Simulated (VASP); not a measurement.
Input of a VASP 6.6.1 run:

INCAR

```
SYSTEM = Si16C15
ALGO = Normal ; EDIFF = 1E-6
ENCUT = 520 ; GGA = PE
GGA_COMPAT = .False. ; ISIF = 2
ISMEAR = -1 ; LASPH = .True.
LCHARG = .False. ; LREAL = Auto
LWAVE = .False. ; NBANDS = 83
NELECT = 122.0 ; NELM = 120
PREC = Accurate ; SIGMA = 0.01
```

Contents of KPOINTS:

```
k-points
0
Gamma
  1 1 1
  0 0 0
```

Contents of POSCAR:

```
Si16C15
1.0
   -4.3797050000      4.3797050000     -4.3797050000
    4.3797050000      4.3797050000      4.3797050000
    4.3797050000     -4.3797050000     -4.3797050000
Si C
16 15
Direct
    0.0175471864      0.0038166954      0.7568099906
   -0.0060738109      0.2499212847      0.5041974288
   -0.0060004041      0.5036895179      0.2505398195
    0.0176197940      0.7562900926      0.0044795254
    0.2498650023      0.0007192265      0.4904825782
    0.2459770692      0.2781164485      0.2787039310
    0.2498870358      0.4898563944      0.0012480293
    0.2501852294      0.7440674657      0.7446685336
    0.4957710622     -0.0133215593      0.2402793110
    0.4959387676      0.2397604405     -0.0130418601
    0.5057747040      0.5051493194      0.7602927594
    0.5057131702      0.7597292512      0.5056526638
    0.7484553183      0.0001756968      0.0007979990
    0.7502280405      0.2514984457      0.7494693136
    0.7584429773      0.5095791840      0.5101674656
    0.7502176516      0.7489498722      0.2520593282
    0.1181259925      0.0348274598      0.0355727155
   -0.0041152315      0.2429826895      0.7525621018
   -0.0051352774      0.4962220058      0.4967852858
   -0.0040963946      0.7520011051      0.2436536251
    0.2523951956     -0.0101433772      0.7356380167
    0.2523727055      0.2588828471      0.5144943552
    0.2523832085      0.5138206797      0.2593743186
    0.2523193914      0.7348701568     -0.0096677744
    0.5018557186      0.0087830116      0.4943426555
    0.5019341485      0.4937644202      0.0093609044
    0.5063749727      0.7518464143      0.7523770437
    0.7509916764      0.0015738503      0.2479867936
    0.7510836917      0.2474436064      0.0021622461
    0.7520864990      0.5050925804      0.7534042818
    0.7520328424      0.7528211375      0.5056305162
```

Potentials or basis: VASP PAW PBE potentials, release 64 (Si, C).

Command:

```sh
$ cat potpaw_PBE.64/Si/POTCAR potpaw_PBE.64/C/POTCAR > POTCAR
$ mpirun -np 1 vasp_gam > vasp.out
```

Problem. What does it give for the largest force?

Solution. 3.720 eV/Å.

Forces on the atoms (eV/Å):
```
Si   0.014  0.091  0.019
Si  -0.066  0.118 -0.049
Si  -0.071  0.043 -0.119
Si   0.003 -0.038 -0.095
Si   0.093 -0.017 -0.134
Si  -0.344 -0.035  0.028
Si   0.092  0.132  0.015
Si   0.073  0.062 -0.062
Si  -0.244  0.180 -0.544
Si  -0.230  0.530 -0.182
Si  -0.076  0.040 -0.013
Si  -0.079  0.011 -0.043
Si  -0.058  0.245 -0.237
Si  -0.013  0.107 -0.014
Si   0.120  0.027 -0.021
Si  -0.013  0.012 -0.109
C    0.572 -2.588  2.610
C   -0.001  0.215  0.063
C    0.018  0.037 -0.040
C   -0.001 -0.060 -0.215
C    0.234 -0.001 -0.197
C   -0.140  0.137 -0.082
C   -0.127  0.085 -0.133
C    0.254  0.210  0.002
C    0.037 -0.021 -0.016
C    0.040  0.022  0.026
C    0.012  0.099 -0.099
C   -0.096  0.089 -0.185
C   -0.103  0.187 -0.092
C    0.054 -0.044 -0.124
C    0.050  0.123  0.043
```

Caveat: the k points lie up to 1.01 Å⁻¹ apart, too coarse for converged energies, forces and pressures; the cell carries a net charge on a neutralising background, which shifts energy and pressure.

The PBE single point behind this (31 atoms in its input) took 35 s of wall time on one MPI rank of Intel Xeon 8481C. The host was shared, so the time is rough.
